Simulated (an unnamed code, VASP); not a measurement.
**IrPb2 in VASP and in the unnamed code**

The input INCAR:

```
SYSTEM = IrPb2
  ALGO = Fast
  EDIFF = 1E-7
  ENCUT = 520
  GGA = PE
  ISIF = 2
  ISMEAR = 0
  LASPH = .True.
  LCHARG = .False.
  LREAL = .False.
  LWAVE = .False.
  NBANDS = 46
  NELM = 80
  PREC = Accurate
  SIGMA = 0.1
```

The input KPOINTS:

```
k-points
0
Gamma
  4 4 4
  0 0 0
```

File POSCAR:

```
IrPb2
1.0
    0.0000000000      4.2314821635      4.2314821635
    4.2314821635      0.0000000000      4.2314821635
    4.2314821635      4.2314821635      0.0000000000
Ir Pb
2 4
Direct
    0.0000000000      0.0000000000      0.0000000000
    0.2500000000      0.2500000000      0.2500000000
    0.6250000000      0.6250000000      0.6250000000
    0.1250000000      0.6250000000      0.6250000000
    0.6250000000      0.6250000000      0.1250000000
    0.6250000000      0.1250000000      0.6250000000
```

Input for the unnamed code:

```yaml
crystal:
  lattice:
    - [0.0, 4.2314821635, 4.2314821635]
    - [4.2314821635, 0.0, 4.2314821635]
    - [4.2314821635, 4.2314821635, 0.0]
  atoms:
    - { symbol: Ir, position: [0.0, 0.0, 0.0] }
    - { symbol: Ir, position: [0.25, 0.25, 0.25] }
    - { symbol: Pb, position: [0.625, 0.625, 0.625] }
    - { symbol: Pb, position: [0.125, 0.625, 0.625] }
    - { symbol: Pb, position: [0.625, 0.625, 0.125] }
    - { symbol: Pb, position: [0.625, 0.125, 0.625] }
basis:
  ecutwfc: 420
kpoints:
  mp_grid: { grid: [4, 4, 4] }
hamiltonian:
  xc: pbe
scf:
  occupations: { method: gaussian, width: 0.1 }
  lower_state_search: "off"
output:
  forces: true
  stress: true
  eigenvalues: true
```

Alike in both runs: task single point; functional PBE; k mesh 4 × 4 × 4; occupations gaussian, width 0.1 eV; no spin polarisation.

```csv
,VASP,unnamed code
version,VASP 6.6.1,unnamed code
potentials or method,"VASP PAW PBE potentials, release 64 (Ir, Pb_d)","scalar-relativistic, plane waves, PAW"
plane-wave cutoff (eV),520,420
valence electrons in the cell,74,90
```

The unnamed code gave:

| Item | Value |
| --- | --- |
| gap on the k mesh at the Fermi level (eV) | none |
| pressure (GPa) | 3.0 |

Question: Estimate VASP's values.

Answer: gap on the k mesh at the Fermi level (eV): none; pressure (GPa): 2.9.

A gap of «none» marks a metal or a gap that the smearing closes. VASP's potentials hold 74 valence electrons a cell and the unnamed code's 90, so a difference there can come from the potentials and not from the codes.

Spin-orbit coupling is off throughout.

Cost of the runs:

- unnamed code: 4.4 s of wall time on 1 thread of an Arm Neoverse V1, started by `dft run input.yaml --threads 1 --pin off --max-ram 2560MiB --backend cpu --events-out ev --progress --plain --runs-dir out`.

Each time is that of a single run on a host shared with other jobs, which can slow it. A time includes anything else that the run computed. The unnamed code was a development build. These times show the scale of the cost.
